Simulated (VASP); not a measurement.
# BaTiO3 (P4mm) in VASP: single point with r2SCANh

Aim: the single point of BaTiO3 with r2SCANh.

All numbers are computed with VASP 6.6.1; they aren't measurements. Logs are shortened: lines on timing, memory, paths and dates and some standing lists are left out, and cuts for length are marked.

### Step 1. The cell of the first run

It takes space group P4mm (No. 99, tetragonal). Conventional cell: a = 3.972 Å, b = 3.972 Å, c = 4.112 Å, α = 90.00°, β = 90.00°, γ = 90.00°. Ba (site symmetry 4mm) has 12 O at 2.79 to 2.92 Å and 8 Ti at 3.44 to 3.53 Å within 3.7 Å. Within 2.4 Å of Ti (site symmetry 4mm) lie 6 O at 1.82 to 2.29 Å. O (site symmetry 4mm) has 2 Ti at 1.82 to 2.29 Å within 2.4 Å. Within 2.6 Å of O (site symmetry 2mm) lie 2 Ti at 1.99 Å.

### Step 2. Single point, r2SCANh

File POSCAR:

```
BaTiO3
1.0
    3.9723652307      0.0000000000      0.0000000000
    0.0000000000      3.9723652307      0.0000000000
    0.0000000000      0.0000000000      4.1122285344
Ba Ti O
1 1 3
Direct
    0.0000000000      0.0000000000     -0.0043576122
    0.5000000000      0.5000000000      0.4775258109
    0.5000000000      0.5000000000      0.0345450333
    0.5000000000      0.0000000000      0.5176433840
    0.0000000000      0.5000000000      0.5176433840
```

File INCAR.step1:

```
ALGO = Normal
EDIFF = 1E-5
ENCUT = 580
GGA = PE
GGA_COMPAT = F
ISIF = 2
ISMEAR = 0
KPAR = 4
LASPH = T
LCHARG = F
LREAL = F
LWAVE = T
NBANDS = 28
NELM = 120
PREC = Accurate
SIGMA = 0.01
```

File INCAR.step2:

```
AEXX = 0.1
ALGO = Normal
EDIFF = 1E-6
ENCUT = 580
GGA_COMPAT = F
ISIF = 2
ISMEAR = 0
ISTART = 1
KPAR = 4
LASPH = T
LCHARG = F
LHFCALC = T
LMIXTAU = T
LREAL = F
LWAVE = F
METAGGA = R2SCAN
NBANDS = 28
NELM = 120
PREC = Accurate
PRECFOCK = Normal
SIGMA = 0.01
```

File KPOINTS:

```
k-points
0
Gamma
  4 4 4
```

Potentials or basis: VASP PAW PBE potentials, release 64 (Ba_sv, Ti_sv, O).

Started as:

```
$ cat potpaw_PBE.64/Ba_sv/POTCAR potpaw_PBE.64/Ti_sv/POTCAR potpaw_PBE.64/O/POTCAR > POTCAR
$ cp INCAR.step1 INCAR
$ mpirun -np 4 vasp_std > vasp.out
$ cp INCAR.step2 INCAR
$ mpirun -np 4 vasp_std > vasp.out
```

OUTCAR:

```text
AEXX = 0.1
   EDIFF = 1E-6
   ENCUT = 580
   ISIF = 2
   ISMEAR = 0
   ISTART = 1
   LASPH = T
   LHFCALC = T
   LREAL = F
   METAGGA = R2SCAN
   NELM = 120
   PREC = Accurate
   PRECFOCK = Normal

 ion  position               nearest neighbor table
   1  0.000  0.000  0.996-   4 2.79   5 2.79   5 2.79   4 2.79   3 2.81   3 2.81   3 2.81   3 2.81
                             4 2.92   5 2.92   5 2.92   4 2.92   2 3.44   2 3.44   2 3.44   2 3.44
   2  0.500  0.500  0.478-   3 1.82   4 1.99   5 1.99   4 1.99   5 1.99   3 2.29   1 3.44   1 3.44
                             1 3.44   1 3.44   1 3.53   1 3.53   1 3.53   1 3.53
   3  0.500  0.500  0.035-   2 1.82   2 2.29   1 2.81   1 2.81   1 2.81   1 2.81
   4  0.500  0.000  0.518-   2 1.99   2 1.99   1 2.79   1 2.79   1 2.92   1 2.92
   5  0.000  0.500  0.518-   2 1.99   2 1.99   1 2.79   1 2.79   1 2.92   1 2.92

  LATTYP: Found a simple tetragonal cell.
 ALAT       =     3.9723652307
 C/A-ratio  =     1.0352090746

  Lattice vectors:

 A1 = (   3.9723652307,   0.0000000000,   0.0000000000)
 A2 = (   0.0000000000,   3.9723652307,   0.0000000000)
 A3 = (   0.0000000000,   0.0000000000,   4.1122285344)

Analysis of symmetry for initial positions (statically):
=====================================================================
 Subroutine PRICEL returns:
 Original cell was already a primitive cell.

 Routine SETGRP: Setting up the symmetry group for a
 simple tetragonal supercell.

 Subroutine GETGRP returns: Found  8 space group operations
 (whereof  8 operations were pure point group operations)
 out of a pool of 16 trial point group operations.

The static configuration has the point symmetry C_4v.

Analysis of symmetry for dynamics (positions and initial velocities):
=====================================================================
 Subroutine PRICEL returns:
 Original cell was already a primitive cell.

 Routine SETGRP: Setting up the symmetry group for a
 simple tetragonal supercell.

 Subroutine GETGRP returns: Found  8 space group operations
 (whereof  8 operations were pure point group operations)
 out of a pool of 16 trial point group operations.

The dynamic configuration has the point symmetry C_4v.

 Subroutine INISYM returns: Found  8 space group operations
 (whereof  8 operations are pure point group operations),
 and found     1 'primitive' translations

----------------------------------------------------------------------------------------

                                     Primitive cell

  volume of cell :      64.8897

  direct lattice vectors                    reciprocal lattice vectors
     3.972365231  0.000000000  0.000000000     0.251739189  0.000000000  0.000000000
     0.000000000  3.972365231  0.000000000     0.000000000  0.251739189  0.000000000
     0.000000000  0.000000000  4.112228534     0.000000000  0.000000000  0.243177146

  length of vectors
     3.972365231  3.972365231  4.112228534     0.251739189  0.251739189  0.243177146

  position of ions in fractional coordinates (direct lattice)
     0.000000000  0.000000000  0.995642388
     0.500000000  0.500000000  0.477525811
     0.500000000  0.500000000  0.034545033
     0.500000000  0.000000000  0.517643384
     0.000000000  0.500000000  0.517643384

  ion indices of the primitive-cell ions
   primitive index   ion index
                 1           1
                 2           2
                 3           3
                 4           4
                 5           5

----------------------------------------------------------------------------------------

 KPOINTS: k-points

Automatic generation of k-mesh.
 Grid dimensions read from file:
 generate k-points for:    4    4    4

 Generating k-lattice:

  Cartesian coordinates                     Fractional coordinates (reciprocal lattice)
     0.062934797  0.000000000  0.000000000     0.250000000  0.000000000  0.000000000
     0.000000000  0.062934797  0.000000000     0.000000000  0.250000000  0.000000000
     0.000000000  0.000000000  0.060794287     0.000000000  0.000000000  0.250000000

  Length of vectors
     0.062934797  0.062934797  0.060794287

  Shift w.r.t. Gamma in fractional coordinates (k-lattice)
     0.000000000  0.000000000  0.000000000

 Subroutine IBZKPT returns following result:
 ===========================================

 Found     18 irreducible k-points:

 Following reciprocal coordinates:
            Coordinates               Weight
  0.000000  0.000000  0.000000      1.000000
  0.250000  0.000000  0.000000      4.000000
  0.500000  0.000000  0.000000      2.000000
  0.250000  0.250000  0.000000      4.000000
  0.500000  0.250000  0.000000      4.000000
  0.500000  0.500000  0.000000      1.000000
[... 10 lines left out ...]
  0.500000  0.250000  0.500000      4.000000
  0.500000  0.500000  0.500000      1.000000
   k-points           NKPTS =     18   k-points in BZ     NKDIM =     64   number of bands    NBANDS=     28
   number of dos      NEDOS =    301   number of ions     NIONS =      5
   total plane-waves  NPLWV =  32768
   dimension x,y,z NGX =    32 NGY =   32 NGZ =   32
   dimension x,y,z NGXF=    64 NGYF=   64 NGZF=   64
   ions per type =               1   1   3
   NGX,Y,Z   is equivalent  to a cutoff of  13.39, 13.39, 12.94 a.u.
   NGXF,Y,Z  is equivalent  to a cutoff of  26.78, 26.78, 25.87 a.u.
 SYSTEM =  unknown system
   PREC   = accura    normal or accurate (medium, high low for compatibility)
   ISTART =      1    job   : 0-new  1-cont  2-samecut
   ICHARG =      0    charge: 1-file 2-atom 10-const
   ISPIN  =      1    spin polarized calculation?
   LNONCOLLINEAR =      F non collinear calculations
   LSORBIT =      F    spin-orbit coupling
   LASPH  =      T    aspherical Exc in radial PAW
   ENCUT  =  580.0 eV  42.63 Ry    6.53 a.u.   7.80  7.80  8.08*2*pi/ulx,y,z
   NELM   =    120;   NELMIN=  2; NELMDL=  0     # of ELM steps
   EDIFF  = 0.1E-05   stopping-criterion for ELM
   LREAL  =      F    real-space projection
   EDIFFG = 0.1E-04   stopping-criterion for IOM
   NSW    =      0    number of steps for IOM
   IBRION =     -1    ionic relax: 0-MD 1-quasi-New 2-CG
   NFREE  =      0    steps in history (QN), initial steepest desc. (CG)
   ISIF   =      2    stress and relaxation
   ISYM   =      3    0-nonsym 1-usesym 2-fastsym
   POTIM  = 0.5000    time-step for ionic-motion
   TEBEG  =    0.0;   TEEND  =   0.0 temperature during run
   PSTRESS=    0.0 pullay stress
   NELECT =      40.0000    total number of electrons
   NUPDOWN=      -1.0000    fix difference up-down
   EMIN   =  10.00;   EMAX   =-10.00  energy-range for DOS
   EFERMI =   0.00;   METHOD = LEGACY
   ISMEAR =     0;   SIGMA  =   0.01  broadening in eV -4-tet -1-fermi 0-gaus
   EFERMI_NEDOS =   21; number of points for ismear=-14 and -15
   IALGO  =     38    algorithm
   IMIX   =      1    mixing-type and parameters
     AMIX     =   0.40;   BMIX     =  1.00
     AMIX_MAG =   1.60;   BMIX_MAG =  1.00
  volume/ion in A,a.u.               =      12.98        87.58
  Fermi-wavevector in a.u.,A,eV,Ry     =   1.393273  2.632905 26.411770  1.941210
  Thomas-Fermi vector in A             =   2.516935
   LORBIT       =      0    0 simple, 1 ext, 2 COOP (PROOUT), +10 PAW based schemes
   METAGGA = R2SCAN    functional components
   LHFCALC =     T    Hartree Fock is set to
   PRECFOCK=normal    Normal, Fast or Accurate (Low or Medium for compatibility)
   ENCUT4O =  -1.0   cutoff for four orbital integrals eV
   NKREDX  =     1    reduce k-point grid by
   NKREDY  =     1    reduce k-point grid by
   NKREDZ  =     1    reduce k-point grid by
   AEXX    =    0.1000 exact exchange contribution
   HFSCREEN=    0.0000 screening length (either q_TF or 0.3 A-1)
   HFSCREENC=   0.0000 screening length for correlation (either q_TF or 0.3 A-1)
   ENCUTFOCK=  -1.0 apply spherical cutoff to Coloumb kernel
   IVDW    =     0    specifies the selected vdW correction
   LEPSILON=     F    determine dielectric tensor
   LRPA    =     F    only Hartree local field effects (RPA)
 non-spin polarized calculation
 Gauss-broadening in eV      SIGMA  =   0.01
  energy-cutoff  :      580.00
  volume of cell :       64.89
 maximum number of plane-waves:      2080
 NGX is ok and might be reduce to    32

 number of electron      39.9999990 magnetization

 Free energy of the ion-electron system (eV)
  ---------------------------------------------------
  ext. energy  EPLUGINS =         0.00000000
  ---------------------------------------------------
  free energy    TOTEN  =       -75.36903998 eV

  energy without entropy =      -75.36903998  energy(sigma->0) =      -75.36903998

 E-fermi :   3.2927     XC(G=0): -10.7877

 val. band max:        3.0695069240   @ k =   0.5000   0.5000   0.5000
 cond. band min:       6.1108058166   @ k =   0.0000   0.0000   0.0000
 fundamental gap:      3.0412988926
 Fermi energy:         3.2926876439

 k-point     1 :       0.0000    0.0000    0.0000
  band No.  band energies     occupation
      1     -57.1987      2.00000
      2     -31.9402      2.00000
      3     -31.8244      2.00000
      4     -31.8244      2.00000
      5     -23.0818      2.00000
      6     -15.4401      2.00000
[... 20 lines left out ...]
     27       9.5305      0.00000
     28      11.8348      0.00000

 k-point     2 :       0.2500    0.0000    0.0000
  band No.  band energies     occupation
      1     -57.1981      2.00000
      2     -31.9388      2.00000
      3     -31.8559      2.00000
      4     -31.8230      2.00000
      5     -23.0130      2.00000
      6     -15.5133      2.00000
[... 20 lines left out ...]
     27      10.6220      0.00000
     28      12.7742      0.00000

 k-point     3 :       0.5000    0.0000    0.0000
  band No.  band energies     occupation
      1     -57.1974      2.00000
      2     -31.9374      2.00000
      3     -31.8872      2.00000
      4     -31.8216      2.00000
      5     -22.9419      2.00000
      6     -15.6682      2.00000
[... 430 lines left out ...]
      3     -31.8826      2.00000
      4     -31.8505      2.00000
      5     -22.8399      2.00000
      6     -14.8325      2.00000
[... 20 lines left out ...]
     27      12.4547      0.00000
     28      12.9024      0.00000

 k-point    18 :       0.5000    0.5000    0.5000
  band No.  band energies     occupation
      1     -57.1956      2.00000
      2     -31.9744      2.00000
      3     -31.8809      2.00000
      4     -31.8809      2.00000
      5     -22.8014      2.00000
      6     -14.7501      2.00000
[... 20 lines left out ...]
     27      12.1776      0.00000
     28      12.3551      0.00000

------------------------ aborting loop because EDIFF is reached ----------------------------------------

  FORCE on cell =-STRESS in cart. coord.  units (eV):
  Direction    XX          YY          ZZ          XY          YZ          ZX
  --------------------------------------------------------------------------------------
  -------------------------------------------------------------------------------------
  Total        0.0855347      0.0855347      0.1261139      0.0000000      0.0000000      0.0000000
  in kB        2.1119184      2.1119184      3.1138512      0.0000000      0.0000000      0.0000000
  external PRESSURE =       2.4458960 kB  Pullay stress =       0.0000000 kB

 VOLUME and BASIS-vectors are now :
 -----------------------------------------------------------------------------
  energy-cutoff  :      580.00
  volume of cell :       64.89
      direct lattice vectors                 reciprocal lattice vectors
     3.972365231  0.000000000  0.000000000     0.251739189  0.000000000  0.000000000
     0.000000000  3.972365231  0.000000000     0.000000000  0.251739189  0.000000000
     0.000000000  0.000000000  4.112228534     0.000000000  0.000000000  0.243177146

 POSITION                                       TOTAL-FORCE (eV/Angst)
 -----------------------------------------------------------------------------------
      0.00000      0.00000      4.09431         0.000000     -0.000000      0.023675
      1.98618      1.98618      1.96370         0.000000     -0.000000     -0.004105
      1.98618      1.98618      0.14206         0.000000      0.000000      0.014335
      1.98618      0.00000      2.12867         0.000000     -0.000000     -0.016953
      0.00000      1.98618      2.12867         0.000000      0.000000     -0.016953
 -----------------------------------------------------------------------------------
    total drift:                               -0.000005     -0.000002     -0.002675

  FREE ENERGIE OF THE ION-ELECTRON SYSTEM (eV)
  ---------------------------------------------------
  free  energy   TOTEN  =       -75.3690399811 eV

  energy  without entropy=      -75.3690399811  energy(sigma->0) =      -75.36903998
```

Run time: 50 min. Hardware: 4 MPI ranks of AMD EPYC 7R43 (Zen 3), shared host; peak memory 0.21 GiB.

Results:

- Free energy: -75.3690 eV
- Pressure: 0.2 GPa
- Largest force: 0.024 eV/Å
- Band gap on the k mesh: 3.04 eV (least direct gap 3.53 eV)

Forces on the atoms (eV/Å):
```
Ba   0.000  0.000  0.024
Ti   0.000  0.000 -0.004
O    0.000  0.000  0.014
O    0.000  0.000 -0.017
O    0.000  0.000 -0.017
```

Caveat: the PAW data sets were made with another functional, which shifts forces and pressure a little; spin-orbit coupling is left out, which moves the levels of the heavy elements. A k mesh can miss the band edges.
